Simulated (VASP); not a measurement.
A run of VASP 6.6.1:

Contents of INCAR:

```
ALGO = Normal ; EDIFF = 1E-6
ENCUT = 520 ; GGA = PS
ISIF = 2 ; ISMEAR = 0
LASPH = T ; LCHARG = F
LREAL = F ; LWAVE = F
NBANDS = 40 ; NELM = 60
PREC = Accurate ; SIGMA = 0.15
```

The input KPOINTS:

```
k-points
0
Gamma
  5 5 5
```

File POSCAR:

```
YPt2
1.0
    0.0000000000      3.7642795314      3.7642795314
    3.7642795314      0.0000000000      3.7642795314
    3.7642795314      3.7642795314      0.0000000000
Y Pt
2 4
Direct
    0.0000000000      0.0000000000      0.0000000000
    0.2500000000      0.2500000000      0.2500000000
    0.6250000000      0.6250000000      0.6250000000
    0.1250000000      0.6250000000      0.6250000000
    0.6250000000      0.6250000000      0.1250000000
    0.6250000000      0.1250000000      0.6250000000
```

Potentials or basis: VASP PAW PBE potentials, release 64 (Y_sv, Pt).

Run with:

```console
$ cat potpaw_PBE.64/Y_sv/POTCAR potpaw_PBE.64/Pt/POTCAR > POTCAR
$ mpirun -np 1 vasp_std > vasp.out
```

Hardware: 1 thread of Intel(R) Xeon(R) Platinum 8488C (Sapphire Rapids), on a shared host.

Problem. How long does it take, and how much memory?

Solution. Wall time 52 s on 1 thread of Intel(R) Xeon(R) Platinum 8488C (Sapphire Rapids), with other jobs on the host, peak memory 0.26 GiB. Counts: scf iterations 15, k points 10.
